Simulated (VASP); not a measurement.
# TiO2 (P4_2/mnm) in VASP: notebook

Runs on TiO2. Level: r2SCAN+rVV10. Tasks: single point.

Program: VASP 6.6.1. These are calculated values, not measurements. Logs are shortened: lines on timing, memory, paths and dates and some standing lists are left out, and cuts for length are marked.

**1. The cell of the first run**

The structure is tetragonal, space group P4_2/mnm (No. 136). Conventional cell: a = 4.584 Å, b = 4.584 Å, c = 2.951 Å, α = 90.00°, β = 90.00°, γ = 90.00°. Ti (site symmetry mmm) has 6 O at 1.95 to 1.97 Å within 2.6 Å. Within 2.6 Å of O (site symmetry m2m) lie 3 Ti at 1.95 to 1.97 Å and 1 O at 2.54 Å.

**2. Single point, r2SCAN+rVV10**

The input, POSCAR:

```
TiO2
1.0
    4.5840652953      0.0000000000      0.0000000000
    0.0000000000      4.5840652953      0.0000000000
    0.0000000000      0.0000000000      2.9513305177
Ti O
2 4
Direct
    0.0000000000      0.0000000000      0.0000000000
    0.5000000000      0.5000000000      0.5000000000
    0.3043112887      0.3043112887      0.0000000000
    0.6956887113      0.6956887113      0.0000000000
    0.1956887113      0.8043112887      0.5000000000
    0.8043112887      0.1956887113      0.5000000000
```

The input, INCAR.step1:

```
SYSTEM = TiO2
PREC     = Accurate       ! precision mode
ENCUT    = 660            ! plane-wave cutoff, eV
ISMEAR   = 0              ! smearing method
SIGMA    = 0.02           ! smearing width, eV
LREAL    = .FALSE.        ! projectors in reciprocal space
LASPH    = .TRUE.         ! aspherical terms in the spheres
NELM     = 120            ! most SCF steps
NBANDS   = 33             ! bands
GGA      = PE             ! functional
ALGO     = Normal         ! electronic algorithm
EDIFF    = 1E-5           ! SCF threshold, eV
LWAVE    = .TRUE.         ! write WAVECAR
LCHARG   = .FALSE.        ! write CHGCAR
GGA_COMPAT= .FALSE.
```

The input, INCAR.step2:

```
SYSTEM = TiO2
PREC     = Accurate       ! precision mode
ENCUT    = 660            ! plane-wave cutoff, eV
EDIFF    = 1E-6           ! SCF threshold, eV
ISMEAR   = 0              ! smearing method
SIGMA    = 0.02           ! smearing width, eV
LREAL    = .FALSE.        ! projectors in reciprocal space
LASPH    = .TRUE.         ! aspherical terms in the spheres
NELM     = 120            ! most SCF steps
ALGO     = Normal         ! electronic algorithm
ISIF     = 2              ! what is computed and relaxed
LWAVE    = .FALSE.        ! write WAVECAR
LCHARG   = .TRUE.         ! write CHGCAR
METAGGA  = R2SCAN         ! meta-GGA
LMIXTAU  = .TRUE.       
LUSE_VDW = .TRUE.       
IVDW_NL  = 2            
BPARAM   = 11.95        
CPARAM   = 0.0093       
LELF     = .TRUE.         ! ELF
LVHAR    = .TRUE.       
NBANDS   = 33             ! bands
ISTART   = 1            
GGA_COMPAT= .FALSE.
```

The input, KPOINTS:

```
regular mesh
0
G
  6 6 10
  0 0 0
```

Potentials or basis: VASP PAW PBE potentials, release 64 (Ti_sv, O).

On the command line:

```
cat potpaw_PBE.64/Ti_sv/POTCAR potpaw_PBE.64/O/POTCAR > POTCAR
cp INCAR.step1 INCAR
mpirun -np 1 vasp_std > vasp.out
cp INCAR.step2 INCAR
mpirun -np 1 vasp_std > vasp.out
```

OUTCAR:

```text
SYSTEM = TiO2
   PREC = Accurate
   ENCUT = 660
   EDIFF = 1E-6
   ISMEAR = 0
   LREAL = .FALSE.
   LASPH = .TRUE.
   NELM = 120
   ISIF = 2
   METAGGA = R2SCAN
   IVDW_NL = 2
   BPARAM = 11.95
   ISTART = 1

 ion  position               nearest neighbor table
   1  0.000  0.000  0.000-   5 1.95   6 1.95   5 1.95   6 1.95   3 1.97   4 1.97
   2  0.500  0.500  0.500-   3 1.95   4 1.95   3 1.95   4 1.95   5 1.97   6 1.97
   3  0.304  0.304  0.000-   2 1.95   2 1.95   1 1.97
   4  0.696  0.696  0.000-   2 1.95   2 1.95   1 1.97
   5  0.196  0.804  0.500-   1 1.95   1 1.95   2 1.97
   6  0.804  0.196  0.500-   1 1.95   1 1.95   2 1.97

  LATTYP: Found a simple tetragonal cell.
 ALAT       =     4.5840652953
 C/A-ratio  =     0.6438238392

  Lattice vectors:

 A1 = (   4.5840652953,   0.0000000000,   0.0000000000)
 A2 = (   0.0000000000,   4.5840652953,   0.0000000000)
 A3 = (   0.0000000000,   0.0000000000,   2.9513305177)

Analysis of symmetry for initial positions (statically):
=====================================================================
 Subroutine PRICEL returns:
 Original cell was already a primitive cell.

 Routine SETGRP: Setting up the symmetry group for a
 simple tetragonal supercell.

 Subroutine GETGRP returns: Found 16 space group operations
 (whereof  8 operations were pure point group operations)
 out of a pool of 16 trial point group operations.

The static configuration has the point symmetry D_2h.
 The point group associated with its full space group is D_4h.

Analysis of symmetry for dynamics (positions and initial velocities):
=====================================================================
 Subroutine PRICEL returns:
 Original cell was already a primitive cell.

 Routine SETGRP: Setting up the symmetry group for a
 simple tetragonal supercell.

 Subroutine GETGRP returns: Found 16 space group operations
 (whereof  8 operations were pure point group operations)
 out of a pool of 16 trial point group operations.

The dynamic configuration has the point symmetry D_2h.
 The point group associated with its full space group is D_4h.

 Subroutine INISYM returns: Found 16 space group operations
 (whereof  8 operations are pure point group operations),
 and found     1 'primitive' translations

----------------------------------------------------------------------------------------

                                     Primitive cell

  volume of cell :      62.0182

  direct lattice vectors                    reciprocal lattice vectors
     4.584065295  0.000000000  0.000000000     0.218146980  0.000000000  0.000000000
     0.000000000  4.584065295  0.000000000     0.000000000  0.218146980  0.000000000
     0.000000000  0.000000000  2.951330518     0.000000000  0.000000000  0.338830231

  length of vectors
     4.584065295  4.584065295  2.951330518     0.218146980  0.218146980  0.338830231

  position of ions in fractional coordinates (direct lattice)
     0.000000000  0.000000000  0.000000000
     0.500000000  0.500000000  0.500000000
     0.304311289  0.304311289  0.000000000
     0.695688711  0.695688711  0.000000000
     0.195688711  0.804311289  0.500000000
     0.804311289  0.195688711  0.500000000

  ion indices of the primitive-cell ions
   primitive index   ion index
                 1           1
                 2           2
                 3           3
                 4           4
                 5           5
                 6           6

----------------------------------------------------------------------------------------

 KPOINTS: regular mesh

Automatic generation of k-mesh.
 Grid dimensions read from file:
 generate k-points for:    6    6   10

 Generating k-lattice:

  Cartesian coordinates                     Fractional coordinates (reciprocal lattice)
     0.036357830  0.000000000  0.000000000     0.166666667  0.000000000  0.000000000
     0.000000000  0.036357830  0.000000000     0.000000000  0.166666667  0.000000000
     0.000000000  0.000000000  0.033883023     0.000000000  0.000000000  0.100000000

  Length of vectors
     0.036357830  0.036357830  0.033883023

  Shift w.r.t. Gamma in fractional coordinates (k-lattice)
     0.000000000  0.000000000  0.000000000

 Subroutine IBZKPT returns following result:
 ===========================================

 Found     60 irreducible k-points:

 Following reciprocal coordinates:
            Coordinates               Weight
  0.000000  0.000000  0.000000      1.000000
  0.166667  0.000000  0.000000      4.000000
  0.333333  0.000000  0.000000      4.000000
  0.500000  0.000000  0.000000      2.000000
  0.166667  0.166667  0.000000      4.000000
  0.333333  0.166667  0.000000      8.000000
[... 16 lines left out ...]
  0.333333  0.000000  0.200000      8.000000
  0.500000  0.000000  0.200000      4.000000
 [... further k-points ...]
   k-points           NKPTS =     60   k-points in BZ     NKDIM =     60   number of bands    NBANDS=     33
   number of dos      NEDOS =    301   number of ions     NIONS =      6
   total plane-waves  NPLWV =  44800
   dimension x,y,z NGX =    40 NGY =   40 NGZ =   28
   dimension x,y,z NGXF=    80 NGYF=   80 NGZF=   56
   ions per type =               2   4
   NGX,Y,Z   is equivalent  to a cutoff of  14.51, 14.51, 15.77 a.u.
   NGXF,Y,Z  is equivalent  to a cutoff of  29.01, 29.01, 31.54 a.u.
 SYSTEM =  TiO2
   PREC   = accura    normal or accurate (medium, high low for compatibility)
   ISTART =      1    job   : 0-new  1-cont  2-samecut
   ICHARG =      0    charge: 1-file 2-atom 10-const
   ISPIN  =      1    spin polarized calculation?
   LNONCOLLINEAR =      F non collinear calculations
   LSORBIT =      F    spin-orbit coupling
   LASPH  =      T    aspherical Exc in radial PAW
   ENCUT  =  660.0 eV  48.51 Ry    6.96 a.u.   9.60  9.60  6.18*2*pi/ulx,y,z
   NELM   =    120;   NELMIN=  2; NELMDL=  0     # of ELM steps
   EDIFF  = 0.1E-05   stopping-criterion for ELM
   LREAL  =      F    real-space projection
   EDIFFG = 0.1E-04   stopping-criterion for IOM
   NSW    =      0    number of steps for IOM
   IBRION =     -1    ionic relax: 0-MD 1-quasi-New 2-CG
   NFREE  =      0    steps in history (QN), initial steepest desc. (CG)
   ISIF   =      2    stress and relaxation
   ISYM   =      2    0-nonsym 1-usesym 2-fastsym
   POTIM  = 0.5000    time-step for ionic-motion
   TEBEG  =    0.0;   TEEND  =   0.0 temperature during run
   PSTRESS=    0.0 pullay stress
   NELECT =      48.0000    total number of electrons
   NUPDOWN=      -1.0000    fix difference up-down
   EMIN   =  10.00;   EMAX   =-10.00  energy-range for DOS
   EFERMI =   0.00;   METHOD = LEGACY
   ISMEAR =     0;   SIGMA  =   0.02  broadening in eV -4-tet -1-fermi 0-gaus
   EFERMI_NEDOS =   21; number of points for ismear=-14 and -15
   IALGO  =     38    algorithm
   IMIX   =      4    mixing-type and parameters
     AMIX     =   0.40;   BMIX     =  1.00
     AMIX_MAG =   1.60;   BMIX_MAG =  1.00
  volume/ion in A,a.u.               =      10.34        69.75
  Fermi-wavevector in a.u.,A,eV,Ry     =   1.503080  2.840409 30.738956  2.259249
  Thomas-Fermi vector in A             =   2.614237
   LORBIT       =      0    0 simple, 1 ext, 2 COOP (PROOUT), +10 PAW based schemes
   METAGGA = R2SCAN    functional components
   LHFCALC =     F    Hartree Fock is set to
   AEXX    =    0.0000 exact exchange contribution
   IVDW_NL    =     2    kernel type
   BPARAM     =11.9500
   IVDW    =     0    specifies the selected vdW correction
   LEPSILON=     F    determine dielectric tensor
   LRPA    =     F    only Hartree local field effects (RPA)
 non-spin polarized calculation
 Gauss-broadening in eV      SIGMA  =   0.02
  energy-cutoff  :      660.00
  volume of cell :       62.02
 maximum number of plane-waves:      2432
 NGX is ok and might be reduce to    40
   NGX = 19   NGY = 19   NGZ = 13

 number of electron      48.0000002 magnetization

 Free energy of the ion-electron system (eV)
  ---------------------------------------------------
  ext. energy  EPLUGINS =         0.00000000
  ---------------------------------------------------
  free energy    TOTEN  =       -68.59483106 eV

  energy without entropy =      -68.59483106  energy(sigma->0) =      -68.59483106

 E-fermi :   4.8233     XC(G=0): -12.2561

 val. band max:        4.6107592398   @ k =   0.0000   0.0000   0.0000
 cond. band min:       6.8400651059   @ k =   0.0000   0.0000   0.0000
 fundamental gap:      2.2293058661
 Fermi energy:         4.8233403146

 k-point     1 :       0.0000    0.0000    0.0000
  band No.  band energies     occupation
      1     -54.5060      2.00000
      2     -54.4874      2.00000
      3     -29.7826      2.00000
      4     -29.7826      2.00000
      5     -29.5994      2.00000
      6     -29.5994      2.00000
[... 25 lines left out ...]
     32      11.6346      0.00000
     33      11.6346      0.00000

 k-point     2 :       0.1667    0.0000    0.0000
  band No.  band energies     occupation
      1     -54.5047      2.00000
      2     -54.4886      2.00000
      3     -29.7726      2.00000
      4     -29.7717      2.00000
      5     -29.6115      2.00000
      6     -29.6105      2.00000
[... 25 lines left out ...]
     32      11.5332      0.00000
     33      11.5546      0.00000

 k-point     3 :       0.3333    0.0000    0.0000
  band No.  band energies     occupation
      1     -54.5013      2.00000
      2     -54.4920      2.00000
      3     -29.7460      2.00000
      4     -29.7437      2.00000
      5     -29.6418      2.00000
      6     -29.6394      2.00000
[... 25 lines left out ...]
     32      11.3289      0.00000
     33      11.3704      0.00000

 k-point     4 :       0.5000    0.0000    0.0000
  band No.  band energies     occupation
      1     -54.4966      2.00000
      2     -54.4966      2.00000
      3     -29.7222      2.00000
      4     -29.7222      2.00000
      5     -29.6644      2.00000
      6     -29.6644      2.00000
[... 25 lines left out ...]
     32      11.1316      0.00000
     33      11.2447      0.00000

 k-point     5 :       0.1667    0.1667    0.0000
  band No.  band energies     occupation
      1     -54.5036      2.00000
      2     -54.4897      2.00000
      3     -29.7858      2.00000
      4     -29.7423      2.00000
      5     -29.6426      2.00000
      6     -29.5974      2.00000
[... 604 lines left out ...]
 k-point    22 :       0.1667    0.0000    0.2000
  band No.  band energies     occupation
      1     -54.4887      2.00000
      2     -54.4756      2.00000
      3     -29.7459      2.00000
      4     -29.7301      2.00000
      5     -29.7076      2.00000
      6     -29.7025      2.00000
[... 25 lines left out ...]
     32      10.9165      0.00000
     33      11.1167      0.00000

 k-point    23 :       0.3333    0.0000    0.2000
  band No.  band energies     occupation
      1     -54.4859      2.00000
      2     -54.4784      2.00000
      3     -29.7474      2.00000
      4     -29.7259      2.00000
      5     -29.6989      2.00000
      6     -29.6835      2.00000
[... 25 lines left out ...]
     32      10.5084      0.00000
     33      11.1262      0.00000

 k-point    24 :       0.5000    0.0000    0.2000
  band No.  band energies     occupation
      1     -54.4821      2.00000
      2     -54.4821      2.00000
      3     -29.7385      2.00000
      4     -29.7385      2.00000
      5     -29.6783      2.00000
      6     -29.6783      2.00000
[... 25 lines left out ...]
     32      10.3129      0.00000
     33      11.5500      0.00000

 [... further k-points ...]

------------------------ aborting loop because EDIFF is reached ----------------------------------------

  FORCE on cell =-STRESS in cart. coord.  units (eV):
  Direction    XX          YY          ZZ          XY          YZ          ZX
  --------------------------------------------------------------------------------------
  -------------------------------------------------------------------------------------
  Total        0.3159795      0.3159795      0.5796705      0.0000000      0.0000000      0.0000000
  in kB        8.1630052      8.1630052     14.9751895      0.0000000      0.0000000      0.0000000
  external PRESSURE =      10.4337333 kB  Pullay stress =       0.0000000 kB

 VOLUME and BASIS-vectors are now :
 -----------------------------------------------------------------------------
  energy-cutoff  :      660.00
  volume of cell :       62.02
      direct lattice vectors                 reciprocal lattice vectors
     4.584065295  0.000000000  0.000000000     0.218146980  0.000000000  0.000000000
     0.000000000  4.584065295  0.000000000     0.000000000  0.218146980  0.000000000
     0.000000000  0.000000000  2.951330518     0.000000000  0.000000000  0.338830231

 POSITION                                       TOTAL-FORCE (eV/Angst)
 -----------------------------------------------------------------------------------
      0.00000      0.00000      0.00000         0.000000     -0.000000      0.000000
      2.29203      2.29203      1.47567         0.000000     -0.000000      0.000000
      1.39498      1.39498      0.00000        -0.020961     -0.020961     -0.000000
      3.18908      3.18908      0.00000         0.020961      0.020961      0.000000
      0.89705      3.68702      1.47567         0.020961     -0.020961      0.000000
      3.68702      0.89705      1.47567        -0.020961      0.020961      0.000000
 -----------------------------------------------------------------------------------
    total drift:                                0.000000      0.000000     -0.000000

  FREE ENERGIE OF THE ION-ELECTRON SYSTEM (eV)
  ---------------------------------------------------
  free  energy   TOTEN  =       -68.5948310617 eV

  energy  without entropy=      -68.5948310617  energy(sigma->0) =      -68.59483106
```

Wall time 15 min (1 thread of Oxide Virtual Turin-like, shared host); peak memory 0.44 GiB.

Results:

| Item | Value |
| --- | --- |
| Free energy | -68.5948 eV |
| Pressure | 1.0 GPa |
| Largest force | 0.030 eV/Å |
| Band gap on the k mesh | 2.23 eV |

Forces on the atoms (eV/Å):
```
Ti   0.000  0.000  0.000
Ti   0.000  0.000  0.000
O   -0.021 -0.021  0.000
O    0.021  0.021  0.000
O    0.021 -0.021  0.000
O   -0.021  0.021  0.000
```

Levels at points of the mesh, in eV from the valence-band top:
```tsv
k point	band 20	band 21	band 22	band 23	band 24	band 25	band 26	band 27	band 28	band 29
(0.00, 0.00, 0.00)	-2.11	-0.77	-0.50	-0.50	0.00	2.23	2.55	2.79	2.89	2.89
(0.50, 0.00, 0.00)	-3.18	-1.73	-1.73	-0.79	-0.79	2.92	2.92	3.43	3.43	3.97
(0.50, 0.50, 0.00)	-2.24	-1.40	-1.40	-1.14	-1.14	2.27	2.27	2.91	2.91	4.24
(0.00, 0.00, 0.50)	-2.90	-2.46	-2.46	-1.50	-1.50	3.36	3.36	3.60	3.60	4.07
(0.50, 0.00, 0.50)	-2.50	-2.10	-2.10	-1.11	-1.11	2.29	2.29	3.63	3.63	4.31
(0.50, 0.50, 0.50)	-2.87	-1.34	-1.34	-0.72	-0.72	2.98	2.98	3.61	3.61	3.65
```

Caveat: the PAW data sets were made with another functional, which shifts forces and pressure a little.

(Continued in part 2 of 2.)
